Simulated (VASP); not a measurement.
Se, 2 atoms in the cell. Symmetry: Fd-3m, No. 227, cubic system. The conventional cell has a = 6.176 Å, b = 6.176 Å, c = 6.176 Å, α = 90.00°, β = 90.00°, γ = 90.00°. Se (site symmetry -43m) has 4 Se at 2.67 Å within 3.5 Å. This isn't the form of Se at room conditions, which is trigonal, of chains.

| Quantity | Value |
| --- | --- |
| Program | VASP 6.6.1 |
| Task | relaxation of cell and atoms |
| Functional | r2SCAN |
| Potentials or basis | VASP PAW PBE potentials, release 64 (Se) |
| Cutoff | 600 eV |
| k mesh | 9 × 9 × 9 |
| Occupations | fermi-dirac, width 0.1 eV |
| Spin | no spin polarisation |
| Dipole correction | no |
| Further INCAR settings | ALGO = Normal; EDIFF = 1e-06; IBRION = 2; EDIFFG = -0.01; NSW = 80; ISIF = 3 |

Potentials or basis: VASP PAW PBE potentials, release 64 (Se).

Run with:

```sh
$ cat potpaw_PBE.64/Se/POTCAR > POTCAR
$ cp INCAR.step1 INCAR
$ mpirun -np 1 vasp_std > vasp.out
$ cp INCAR.step2 INCAR
$ mpirun -np 1 vasp_std > vasp.out
```

Hardware: 1 thread of Intel(R) Xeon(R) 6975P-C (Granite Rapids), with other jobs on the host.

Task: How long does it take, and how much memory?

Result: Wall time 100 s on 1 thread of Intel(R) Xeon(R) 6975P-C (Granite Rapids), with other jobs on the host, peak memory 0.23 GiB. Counts: k points 35, ion steps 3.
